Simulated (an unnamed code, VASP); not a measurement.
LiNbO3: VASP beside the unnamed code

INCAR

```
SYSTEM = LiNbO3
  PREC = Accurate
  ENCUT = 520
  EDIFF = 1E-7
  ISMEAR = 0
  SIGMA = 0.05
  LREAL = .FALSE.
  LASPH = .TRUE.
  NELM = 100
  ALGO = Normal
  ISIF = 2
  LWAVE = .FALSE.
  LCHARG = .FALSE.
  GGA = PE
  NBANDS = 45
```

Contents of KPOINTS:

```
Automatic mesh
0
G
  6 6 6
  0 0 0
```

The input POSCAR:

```
LiNbO3
1.0
    2.5397685964      1.4663360828      4.7214298207
   -2.5397685964      1.4663360828      4.7214298207
    0.0000000000     -2.9326721656      4.7214298207
Li Nb O
2 2 6
Direct
    0.2815913687      0.2815913687      0.2815913687
    0.7815913687      0.7815913687      0.7815913687
    0.0004900497      0.0004900497      0.0004900497
    0.5004900497      0.5004900497      0.5004900497
    0.1104619503      0.3580262714      0.7211003599
    0.7211003599      0.1104619503      0.3580262714
    0.3580262714      0.7211003599      0.1104619503
    0.2211003599      0.8580262714      0.6104619503
    0.8580262714      0.6104619503      0.2211003599
    0.6104619503      0.2211003599      0.8580262714
```

Input for the unnamed code:

```yaml
crystal:
  lattice:
    - [2.5397685964, 1.4663360828, 4.7214298207]
    - [-2.5397685964, 1.4663360828, 4.7214298207]
    - [0.0, -2.9326721656, 4.7214298207]
  atoms:
    - { symbol: Li, position: [0.2815913687, 0.2815913687, 0.2815913687] }
    - { symbol: Li, position: [0.7815913687, 0.7815913687, 0.7815913687] }
    - { symbol: Nb, position: [0.0004900497, 0.0004900497, 0.0004900497] }
    - { symbol: Nb, position: [0.5004900497, 0.5004900497, 0.5004900497] }
    - { symbol: O, position: [0.1104619503, 0.3580262714, 0.7211003599] }
    - { symbol: O, position: [0.7211003599, 0.1104619503, 0.3580262714] }
    - { symbol: O, position: [0.3580262714, 0.7211003599, 0.1104619503] }
    - { symbol: O, position: [0.2211003599, 0.8580262714, 0.6104619503] }
    - { symbol: O, position: [0.8580262714, 0.6104619503, 0.2211003599] }
    - { symbol: O, position: [0.6104619503, 0.2211003599, 0.8580262714] }
basis:
  ecutwfc: 520.0
kpoints:
  mp_grid: { grid: [6, 6, 6] }
hamiltonian:
  xc: pbe
  pseudopotentials: { kind: paw, paw: { folder: soft_1 } }
scf:
  occupations: { method: gaussian, width: 0.05 }
output:
  forces: true
  stress: true
  eigenvalues: true
```

Alike in both runs: task single point; functional PBE; k mesh 6 × 6 × 6; occupations gaussian, width 0.05 eV; no spin polarisation.

|  | VASP | unnamed code |
| --- | --- | --- |
| version | VASP 6.6.1 | unnamed code |
| potentials or method | VASP PAW PBE potentials, release 64 (Li_sv, Nb_sv, O) | scalar-relativistic, plane waves, PAW |
| plane-wave cutoff (eV) | 520 | 520 |
| valence electrons in the cell | 68 | 68 |

|  | VASP | unnamed code | unnamed code less VASP |
| --- | --- | --- | --- |
| gap on the k mesh at the Fermi level (eV) | 3.71 | 3.72 | +0.014 |
| least direct gap on the mesh (eV) | 3.72 | 3.73 | +0.014 |
| rms of the force components (eV/Å) | 0.286 | 0.280 | -0.0056 |

Atom by atom the forces differ by 0.014 eV/Å (rms over components).

Noted on VASP's run: the cutoff is under 1.25 times that of the potentials, so the pressure is a little rough.

Cost of the runs:

- unnamed code: 5.2 s of wall time on 4 threads of an Arm Neoverse V1, started by `dft run input.yaml --threads 4 --pin off --max-ram 8192MiB --backend cpu --events-out ev --progress --plain --runs-dir out`.

Each time is that of a single run on a shared host, so it is rough. A run may also have computed things that aren't shown. The unnamed code was a development build.
